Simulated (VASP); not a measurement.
# Si2GeN4 (Pm) in VASP: single point with PBE

Aim: the single point of Si2GeN4 with PBE.

Everything below comes from runs of VASP 6.6.1. Logs are shortened: lines on timing, memory, paths and dates and some standing lists are left out, and cuts for length are marked.

## 1. The cell of the first run

Symmetry: Pm, No. 6, monoclinic system. Conventional cell: a = 7.741 Å, b = 2.963 Å, c = 7.752 Å, α = 90.00°, β = 119.81°, γ = 90.00°. Within 2.3 Å of Si (site symmetry m) lie 4 N at 1.74 to 1.77 Å. Within 2.3 Å of Si (site symmetry m) lie 4 N at 1.74 to 1.77 Å. Si (site symmetry m) has 4 N at 1.71 to 1.76 Å within 2.3 Å. Si (site symmetry m) has 4 N at 1.73 to 1.75 Å within 2.3 Å. Ge (site symmetry m) has 4 N at 1.80 to 1.82 Å within 2.4 Å. Ge (site symmetry m) has 4 N at 1.79 to 1.83 Å within 2.4 Å. N (site symmetry m) has 2 Si at 1.73 to 1.74 Å and 1 Ge at 1.82 Å within 2.3 Å. N (site symmetry m) has 2 Si at 1.73 to 1.74 Å and 1 Ge at 1.82 Å within 2.3 Å.

## 2. Single point, PBE

Contents of INCAR:

```
PREC = Accurate
ENCUT = 520
EDIFF = 1E-7
ISMEAR = -1
SIGMA = 0.02
LREAL = F
LASPH = T
NELM = 100
ALGO = Normal
ISIF = 2
LWAVE = F
LCHARG = F
GGA = PE
NBANDS = 55
```

Contents of KPOINTS:

```
regular mesh
0
Gamma
  4 8 4
```

Contents of POSCAR:

```
Si2GeN4
1.0
    7.7522654023      0.0000000000      0.0160571879
    0.0000000000      2.9628564505      0.0000000000
   -3.8622268651      0.0000000000      6.7091871427
Si Ge N
4 2 8
Direct
    0.5958539872      0.5000000000      0.8251524405
    0.8270983808      0.0000000000      0.2306327356
    0.7652136030      0.0000000000      0.5936906974
    0.2283017903      0.5000000000      0.4062368641
    0.1708316372      0.5000000000      0.7629849755
    0.4093118387      0.0000000000      0.1793742048
    0.3399377967      0.5000000000      0.6633527969
    0.6783234274      0.0000000000      0.3404881876
    0.6979147818      0.5000000000      0.6676564590
    0.6719362380      0.0000000000      0.9693103773
    0.0187250865      0.0000000000      0.6970677389
    0.9689506182      0.5000000000      0.2987932838
    0.2933223783      0.0000000000      0.3356970818
    0.3342784358      0.5000000000      0.0295621566
```

Potentials or basis: VASP PAW PBE potentials, release 64 (Si, Ge_d, N).

Command:

```console
cat potpaw_PBE.64/Si/POTCAR potpaw_PBE.64/Ge_d/POTCAR potpaw_PBE.64/N/POTCAR > POTCAR
mpirun -np 1 vasp_std > vasp.out
```

OUTCAR:

```text
PREC = Accurate
   ENCUT = 520
   EDIFF = 1E-7
   ISMEAR = -1
   LREAL = F
   LASPH = T
   NELM = 100
   ISIF = 2
   GGA = PE

 ion  position               nearest neighbor table
   1  0.596  0.500  0.825-   7 1.74   9 1.75  10 1.77  10 1.77   4 3.07   3 3.08   3 3.08   2 3.11
                             2 3.11
   2  0.827  0.000  0.231-   8 1.74  12 1.76  12 1.76  10 1.77   3 3.08   4 3.08   4 3.08   1 3.11
                             1 3.11
   3  0.765  0.000  0.594-  11 1.71   8 1.73   9 1.76   9 1.76   6 3.02   1 3.08   1 3.08   2 3.08

   4  0.228  0.500  0.406-   7 1.73  13 1.74  13 1.74  12 1.75   5 3.01   1 3.07   2 3.08   2 3.08

   5  0.171  0.500  0.763-  11 1.80  11 1.80  14 1.81   7 1.82   4 3.01
   6  0.409  0.000  0.179-  14 1.79  14 1.79   8 1.82  13 1.83   3 3.02
   7  0.340  0.500  0.663-   4 1.73   1 1.74   5 1.82
   8  0.678  0.000  0.340-   3 1.73   2 1.74   6 1.82
   9  0.698  0.500  0.668-   1 1.75   3 1.76   3 1.76
  10  0.672  0.000  0.969-   2 1.77   1 1.77   1 1.77
  11  0.019  0.000  0.697-   3 1.71   5 1.80   5 1.80
  12  0.969  0.500  0.299-   4 1.75   2 1.76   2 1.76
  13  0.293  0.000  0.336-   4 1.74   4 1.74   6 1.83
  14  0.334  0.500  0.030-   6 1.79   6 1.79   5 1.81

  LATTYP: Found a simple monoclinic cell.
 ALAT       =     7.7414461487
 B/A-ratio  =     0.3827264821
 C/A-ratio  =     1.0013997234
 COS(beta)  =    -0.4971063372

  Lattice vectors:

 A1 = (  -3.8622268651,   0.0000000000,   6.7091871427)
 A2 = (   0.0000000000,  -2.9628564505,   0.0000000000)
 A3 = (   7.7522654023,   0.0000000000,   0.0160571879)

Analysis of symmetry for initial positions (statically):
=====================================================================
 Subroutine PRICEL returns:
 Original cell was already a primitive cell.

 Routine SETGRP: Setting up the symmetry group for a
 simple monoclinic supercell.

 Subroutine GETGRP returns: Found  2 space group operations
 (whereof  2 operations were pure point group operations)
 out of a pool of  4 trial point group operations.

The static configuration has the point symmetry C_1h.

Analysis of symmetry for dynamics (positions and initial velocities):
=====================================================================
 Subroutine PRICEL returns:
 Original cell was already a primitive cell.

 Routine SETGRP: Setting up the symmetry group for a
 simple monoclinic supercell.

 Subroutine GETGRP returns: Found  2 space group operations
 (whereof  2 operations were pure point group operations)
 out of a pool of  4 trial point group operations.

The dynamic configuration has the point symmetry C_1h.

 Subroutine INISYM returns: Found  2 space group operations
 (whereof  2 operations are pure point group operations),
 and found     1 'primitive' translations

----------------------------------------------------------------------------------------

                                     Primitive cell

  volume of cell :     154.2861

  direct lattice vectors                    reciprocal lattice vectors
     7.752265402  0.000000000  0.016057188     0.128840926  0.000000000  0.074168879
     0.000000000  2.962856450  0.000000000     0.000000000  0.337512133  0.000000000
    -3.862226865  0.000000000  6.709187143    -0.000308357  0.000000000  0.148871843

  length of vectors
     7.752282032  2.962856450  7.741446149     0.148664074  0.337512133  0.148872163

  position of ions in fractional coordinates (direct lattice)
     0.595853987  0.500000000  0.825152440
     0.827098381  0.000000000  0.230632736
     0.765213603  0.000000000  0.593690697
     0.228301790  0.500000000  0.406236864
     0.170831637  0.500000000  0.762984975
     0.409311839  0.000000000  0.179374205
     0.339937797  0.500000000  0.663352797
     0.678323427  0.000000000  0.340488188
     0.697914782  0.500000000  0.667656459
     0.671936238  0.000000000  0.969310377
     0.018725086  0.000000000  0.697067739
     0.968950618  0.500000000  0.298793284
     0.293322378  0.000000000  0.335697082
     0.334278436  0.500000000  0.029562157

  ion indices of the primitive-cell ions
   primitive index   ion index
                 1           1
                 2           2
                 3           3
                 4           4
                 5           5
                 6           6
                 7           7
                 8           8
                 9           9
                10          10
                11          11
                12          12
                13          13
                14          14

----------------------------------------------------------------------------------------

 KPOINTS: regular mesh

Automatic generation of k-mesh.
 Grid dimensions read from file:
 generate k-points for:    4    8    4

 Generating k-lattice:

  Cartesian coordinates                     Fractional coordinates (reciprocal lattice)
     0.032210232  0.000000000  0.018542220     0.250000000  0.000000000  0.000000000
     0.000000000  0.042189017  0.000000000     0.000000000  0.125000000  0.000000000
    -0.000077089  0.000000000  0.037217961    -0.000000000  0.000000000  0.250000000

  Length of vectors
     0.037166018  0.042189017  0.037218041

  Shift w.r.t. Gamma in fractional coordinates (k-lattice)
     0.000000000  0.000000000  0.000000000

 Subroutine IBZKPT returns following result:
 ===========================================

 Found     50 irreducible k-points:

 Following reciprocal coordinates:
            Coordinates               Weight
  0.000000  0.000000  0.000000      1.000000
  0.250000  0.000000  0.000000      2.000000
  0.500000  0.000000  0.000000      1.000000
  0.000000  0.125000  0.000000      2.000000
  0.250000  0.125000  0.000000      4.000000
  0.500000  0.125000  0.000000      2.000000
[... 16 lines left out ...]
 -0.250000  0.125000  0.250000      4.000000
  0.000000  0.250000  0.250000      4.000000
 [... further k-points ...]
   k-points           NKPTS =     50   k-points in BZ     NKDIM =     50   number of bands    NBANDS=     55
   number of dos      NEDOS =    301   number of ions     NIONS =     14
   total plane-waves  NPLWV =  86400
   dimension x,y,z NGX =    60 NGY =   24 NGZ =   60
   dimension x,y,z NGXF=   120 NGYF=   48 NGZF=  120
   ions per type =               4   2   8
   NGX,Y,Z   is equivalent  to a cutoff of  12.87, 13.47, 12.88 a.u.
   NGXF,Y,Z  is equivalent  to a cutoff of  25.73, 26.93, 25.77 a.u.
 SYSTEM =  unknown system
   PREC   = accura    normal or accurate (medium, high low for compatibility)
   ISTART =      0    job   : 0-new  1-cont  2-samecut
   ICHARG =      2    charge: 1-file 2-atom 10-const
   ISPIN  =      1    spin polarized calculation?
   LNONCOLLINEAR =      F non collinear calculations
   LSORBIT =      F    spin-orbit coupling
   LASPH  =      T    aspherical Exc in radial PAW
   ENCUT  =  520.0 eV  38.22 Ry    6.18 a.u.  14.41  5.51 14.39*2*pi/ulx,y,z
   NELM   =    100;   NELMIN=  2; NELMDL= -5     # of ELM steps
   EDIFF  = 0.1E-06   stopping-criterion for ELM
   LREAL  =      F    real-space projection
   EDIFFG = 0.1E-05   stopping-criterion for IOM
   NSW    =      0    number of steps for IOM
   IBRION =     -1    ionic relax: 0-MD 1-quasi-New 2-CG
   NFREE  =      0    steps in history (QN), initial steepest desc. (CG)
   ISIF   =      2    stress and relaxation
   ISYM   =      2    0-nonsym 1-usesym 2-fastsym
   POTIM  = 0.5000    time-step for ionic-motion
   TEBEG  =    0.0;   TEEND  =   0.0 temperature during run
   PSTRESS=    0.0 pullay stress
   NELECT =      84.0000    total number of electrons
   NUPDOWN=      -1.0000    fix difference up-down
   EMIN   =  10.00;   EMAX   =-10.00  energy-range for DOS
   EFERMI =   0.00;   METHOD = LEGACY
   ISMEAR =    -1;   SIGMA  =   0.02  broadening in eV -4-tet -1-fermi 0-gaus
   EFERMI_NEDOS =   21; number of points for ismear=-14 and -15
   IALGO  =     38    algorithm
   IMIX   =      4    mixing-type and parameters
     AMIX     =   0.40;   BMIX     =  1.00
     AMIX_MAG =   1.60;   BMIX_MAG =  1.00
  volume/ion in A,a.u.               =      11.02        74.37
  Fermi-wavevector in a.u.,A,eV,Ry     =   1.336777  2.526143 24.313248  1.786973
  Thomas-Fermi vector in A             =   2.465377
   LORBIT       =      0    0 simple, 1 ext, 2 COOP (PROOUT), +10 PAW based schemes
   GGA     = PE    functional components
   LHFCALC =     F    Hartree Fock is set to
   AEXX    =    0.0000 exact exchange contribution
   IVDW    =     0    specifies the selected vdW correction
   LEPSILON=     F    determine dielectric tensor
   LRPA    =     F    only Hartree local field effects (RPA)
 non-spin polarized calculation
  energy-cutoff  :      520.00
  volume of cell :      154.29
 maximum number of plane-waves:      4191
 NGX is ok and might be reduce to    60
   NGX = 29   NGY = 11   NGZ = 29

 number of electron      84.0000018 magnetization

 Free energy of the ion-electron system (eV)
  ---------------------------------------------------
  ext. energy  EPLUGINS =         0.00000000
  ---------------------------------------------------
  free energy    TOTEN  =      -107.37740553 eV

  energy without entropy =     -107.37740553  energy(sigma->0) =     -107.37740553

 E-fermi :   6.6640     XC(G=0): -10.8451

 val. band max:        6.1624614385   @ k =   0.0000   0.1250   0.0000
 cond. band min:       9.9517698046   @ k =   0.0000   0.0000   0.0000
 fundamental gap:      3.7893083661
 Fermi energy:         6.6639516389

 k-point     1 :       0.0000    0.0000    0.0000
  band No.  band energies     occupation
      1     -18.2604      2.00000
      2     -18.2047      2.00000
      3     -18.1142      2.00000
      4     -18.0965      2.00000
      5     -18.0781      2.00000
      6     -18.0609      2.00000
[... 1357 lines left out ...]
     53      14.0509      0.00000
     54      14.2285      0.00000

 [... further k-points ...]

 [bands above 54 left out]

------------------------ aborting loop because EDIFF is reached ----------------------------------------

  FORCE on cell =-STRESS in cart. coord.  units (eV):
  Direction    XX          YY          ZZ          XY          YZ          ZX
  --------------------------------------------------------------------------------------
  -------------------------------------------------------------------------------------
  Total        5.2005622      5.4622231      5.2373771      0.0000000      0.0000000      0.0096128
  in kB       54.0050282     56.7222357     54.3873311      0.0000000      0.0000000      0.0998238
  external PRESSURE =      55.0381983 kB  Pullay stress =       0.0000000 kB

 VOLUME and BASIS-vectors are now :
 -----------------------------------------------------------------------------
  energy-cutoff  :      520.00
  volume of cell :      154.29
      direct lattice vectors                 reciprocal lattice vectors
     7.752265402  0.000000000  0.016057188     0.128840926  0.000000000  0.074168879
     0.000000000  2.962856450  0.000000000     0.000000000  0.337512133  0.000000000
    -3.862226865  0.000000000  6.709187143    -0.000308357  0.000000000  0.148871843

 POSITION                                       TOTAL-FORCE (eV/Angst)
 -----------------------------------------------------------------------------------
      1.43229      1.48143      5.54567        -0.029005      0.000000      0.057219
      5.52113      0.00000      1.56064         0.029437      0.000000      0.020933
      3.63917      0.00000      3.99547        -0.079781      0.000000      0.003122
      0.20088      1.48143      2.72919         0.021586      0.000000     -0.014219
     -1.62249      1.48143      5.12175        -0.021918      0.000000     -0.057782
      2.48031      0.00000      1.21003         0.002324      0.000000     -0.013162
      0.07327      1.48143      4.45602         0.095154      0.000000     -0.013879
      3.94350      0.00000      2.29529         0.079158      0.000000      0.039702
      2.83178      1.48143      4.49064        -0.020605      0.000000      0.016361
      1.46533      0.00000      6.51407         0.018435      0.000000      0.033458
     -2.54707      0.00000      4.67706        -0.113756      0.000000     -0.038248
      6.35755      1.48143      2.02022         0.030216      0.000000     -0.003382
      0.97737      0.00000      2.25696        -0.042329      0.000000      0.025462
      2.47724      1.48143      0.20371         0.031083      0.000000     -0.055584
 -----------------------------------------------------------------------------------
    total drift:                                0.000066      0.000000      0.000166

  FREE ENERGIE OF THE ION-ELECTRON SYSTEM (eV)
  ---------------------------------------------------
  free  energy   TOTEN  =      -107.3774055280 eV

  energy  without entropy=     -107.3774055280  energy(sigma->0) =     -107.37740553
```

Run time: 14 min. Hardware: 1 thread of AMD EPYC 7R13, shared host; peak memory 0.45 GiB.

What came out:

```yaml
Free_energy: -107.3774 eV
Pressure: 5.5 GPa
Largest_force: 0.120 eV/Å
Band_gap_on_the_k_mesh: 3.79 eV (least direct gap 3.90 eV)
```

Forces on the atoms (eV/Å):
```
Si  -0.029  0.000  0.057
Si   0.029  0.000  0.021
Si  -0.080  0.000  0.003
Si   0.022  0.000 -0.014
Ge  -0.022  0.000 -0.058
Ge   0.002  0.000 -0.013
N    0.095  0.000 -0.014
N    0.079  0.000  0.040
N   -0.021  0.000  0.016
N    0.018  0.000  0.033
N   -0.114  0.000 -0.038
N    0.030  0.000 -0.003
N   -0.042  0.000  0.025
N    0.031  0.000 -0.056
```

Caveat: the cell stands under pressure.
